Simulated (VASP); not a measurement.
A run of VASP 6.6.1 is set up as follows.

Contents of INCAR:

```
PREC = Accurate
ENCUT = 600
EDIFF = 1E-8
ISMEAR = -1
SIGMA = 0.1
LREAL = F
LASPH = T
NELM = 80
ALGO = Normal
ISIF = 3
LWAVE = F
LCHARG = F
NBANDS = 18
IBRION = 6
NFREE = 2
POTIM = 0.015
NSW = 1
```

File KPOINTS:

```
Automatic mesh
0
Gamma
  18 18 10
```

The input POSCAR:

```
Ag
1.0
    2.7707276435      0.0000000000      0.0000000000
   -1.3853638217      2.3995205262      0.0000000000
    0.0000000000      0.0000000000      4.5398190815
Ag
2
Direct
    0.3333333333      0.6666666667      0.2500000000
    0.6666666667      0.3333333333      0.7500000000
```

Potentials or basis: VASP PAW LDA potentials, release 64 (Ag).

Command:

```console
$ cat potpaw_LDA.64/Ag/POTCAR > POTCAR
$ mpirun -np 1 vasp_std > vasp.out
```

(1) Predict the Voigt bulk modulus.

(2) Estimate the highest phonon frequency at Γ.

Results:

(1) 192 GPa.

(2) 219 cm⁻¹.

Pressure term: the cell is under a pressure of 10.1 GPa, the mean of the first three numbers on OUTCAR's first "in kB" line. VASP's IBRION = 6 tables leave the pressure out of the nine constants of the upper-left block (C11, C12, …, C33). This is a convention, and it matters only for a stressed cell: the moduli and the test of stability need the slopes of stress against strain, which include it. So 10.1 GPa was added to those nine, and the others, such as C44, are unchanged. That makes C11 261 GPa in place of 251, and the Voigt bulk modulus 192 GPa in place of 182.

Caveat: the cell is under stress, which shifts elastic constants.

Run time: the LDA elastic-constant run behind this (2 atoms in its input) took 1.9 h (wall time) on one MPI rank of virtual AMD Turin. The host was shared, so the time is rough.
